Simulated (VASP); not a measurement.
# CsI: single point with PBE

The system is CsI.

```xyz
2
Lattice="0.0000 3.8125 3.8125 3.8125 0.0000 3.8125 3.8125 3.8125 0.0000" Properties=species:S:1:pos:R:3 pbc="T T T"
Cs    0.0000    0.0000    0.0000
I     3.8125    3.8125    3.8125
```

```
Program             : VASP 6.6.1
Task                : single point
Functional          : PBE
Potentials or basis : VASP PAW PBE potentials, release 64 (Cs_sv, I)
Cutoff              : 500 eV
k mesh              : 4 × 4 × 4
Occupations         : gaussian, width 0.1 eV
Spin                : no spin polarisation
```

```yaml
Pressure: 1.0 GPa
Band_gap_on_the_k_mesh: 4.05 eV
```

Levels at points of the mesh, in eV from the valence-band top:
| k point | band 4 | band 5 | band 6 | band 7 | band 8 | band 9 | band 10 | band 11 | band 12 | band 13 |
| --- | --- | --- | --- | --- | --- | --- | --- | --- | --- | --- |
| (0.00, 0.00, 0.00) | -6.63 | -6.63 | 0.00 | 0.00 | 0.00 | 4.05 | 5.66 | 5.66 | 5.66 | 6.25 |
| (0.50, 0.00, 0.00) | -6.64 | -6.57 | -0.88 | -0.40 | -0.40 | 6.00 | 6.51 | 7.50 | 7.50 | 8.38 |
| (0.50, 0.50, 0.00) | -6.72 | -6.72 | -0.29 | -0.09 | -0.09 | 4.39 | 6.09 | 7.07 | 7.57 | 8.17 |

It took 17 s on 1 thread of Intel(R) Xeon(R) Platinum 8488C (Sapphire Rapids), on a shared host, peak memory 0.23 GiB.

Caveat: spin-orbit coupling is left out, which moves the levels of the heavy elements. A k mesh can miss the band edges.
